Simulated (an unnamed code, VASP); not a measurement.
**Mg3Sb2: VASP beside the unnamed code**

```xyz
5
Lattice="4.4987 0.0000 0.0000 -2.2493 3.8960 0.0000 0.0000 0.0000 7.1187" Properties=species:S:1:pos:R:3 pbc="T T T"
Mg    0.0000    2.5973    4.5003
Mg    2.2493    1.2987    2.6184
Mg    0.0000    0.0000    0.0000
Sb    0.0000    2.5973    1.5996
Sb    2.2493    1.2987    5.5191
```

Alike in both runs: functional LDA; k mesh 12 × 12 × 6; occupations gaussian, width 0.01 eV; no spin polarisation.

The unnamed code relaxed the structure, and its values are those at the end. VASP's run is a single point on that final structure, the one shown.

```csv
,VASP,unnamed code
version,VASP 6.6.1,unnamed code
potentials or method,"VASP PAW LDA potentials, release 64 (Mg, Sb)","scalar-relativistic, plane waves, PAW"
plane-wave cutoff (eV),600,420
valence electrons in the cell,16,60
```

The unnamed code gave:

| Quantity | Value |
| --- | --- |
| gap on the k mesh at the Fermi level (eV) | 0.11 |
| least direct gap on the mesh (eV) | 1.20 |
| pressure (GPa) | 0.0 |
| rms of the force components (eV/Å) | 0.002 |

Estimate VASP's values.

gap on the k mesh at the Fermi level (eV): 0.09; least direct gap on the mesh (eV): 1.23; pressure (GPa): 0.0; rms of the force components (eV/Å): 0.010.

LDA's correlation is that of Perdew and Zunger in VASP and of Perdew and Wang (1992) in the unnamed code. VASP's potentials hold 16 valence electrons a cell and the unnamed code's 60, so a difference there can come from the potentials and not from the codes.

Spin-orbit coupling is off throughout.

Cost of the runs:

|  | VASP | unnamed code |
| --- | --- | --- |
| wall time | not given | 18 s |
| run on | 1 core | 2 threads |
| processor | virtual AMD Turin | AMD EPYC 9B45 (Zen 5) |
| launch command | `mpirun -np 1 vasp_std > vasp.out` | `dft run input.yaml --threads 2 --pin off --max-ram 5120MiB --backend cpu --events-out ev --progress --plain --runs-dir out` |

Each run was timed once on a host shared with other jobs, which can slow it. The unnamed code's time covers its whole relaxation, of 5 steps. The unnamed code was a development build.
